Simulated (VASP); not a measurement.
Set up this calculation in VASP 6.6.1, as the native input.

```yaml
Task: single point
Functional: RPBE
Potentials_or_basis: VASP PAW PBE potentials, release 64 (Na_pv, Al)
Cutoff: 500 eV
k_mesh: 2 × 2 × 2, shifted
Occupations: gaussian, width 0.55 eV
Spin: no spin polarisation
Dipole_correction: no
Further_INCAR_settings: ALGO = Normal; EDIFF = 1e-06; NBANDS = 16
```

The structure of NaAl3 lies in POSCAR:

```
NaAl3
1.0
   -2.1877210000      2.1877210000      3.9802060000
    2.1877210000     -2.1877210000      3.9802060000
    2.1877210000      2.1877210000     -3.9802060000
Na Al
1 3
Direct
    0.0249798029      0.0054921075      0.0432213804
    0.7569205820      0.2405826742      0.4988454074
    0.2482110224      0.7219760166      0.4571673442
    0.5465305366      0.5719240052      0.0338843227
```

The input as run:

INCAR

```
SYSTEM = NaAl3
ALGO = Normal
EDIFF = 1E-6
ENCUT = 500
GGA = RP
GGA_COMPAT = .False.
ISIF = 2
ISMEAR = 0
LASPH = .True.
LCHARG = .True.
LELF = .True.
LREAL = .False.
LVHAR = .True.
LWAVE = .False.
NBANDS = 16
NELM = 120
PREC = Accurate
SIGMA = 0.55
```

KPOINTS

```
Automatic mesh
0
Gamma
  2 2 2
  0 0 0.5
```

Potentials or basis: VASP PAW PBE potentials, release 64 (Na_pv, Al).

Run with:

```sh
$ cat potpaw_PBE.64/Na_pv/POTCAR potpaw_PBE.64/Al/POTCAR > POTCAR
$ mpirun -np 1 vasp_std > vasp.out
```

Results of the run:

- Pressure: 3.3 GPa
- Largest force: 1.333 eV/Å
- Band gap on the k mesh: zero (bands 8 and 9 overlap by 0.51 eV)

Caveat: the k points lie up to 0.82 Å⁻¹ apart, too coarse for converged energies and pressures of a metal; so wide a smearing shifts energies and pressures; the PAW data sets were made with another functional, which shifts forces and pressure a little.

Run time: 11 s on 1 thread of Intel(R) Xeon(R) Platinum 8375C CPU @ 2.90GHz (Ice Lake), on a shared host, peak memory 0.22 GiB.
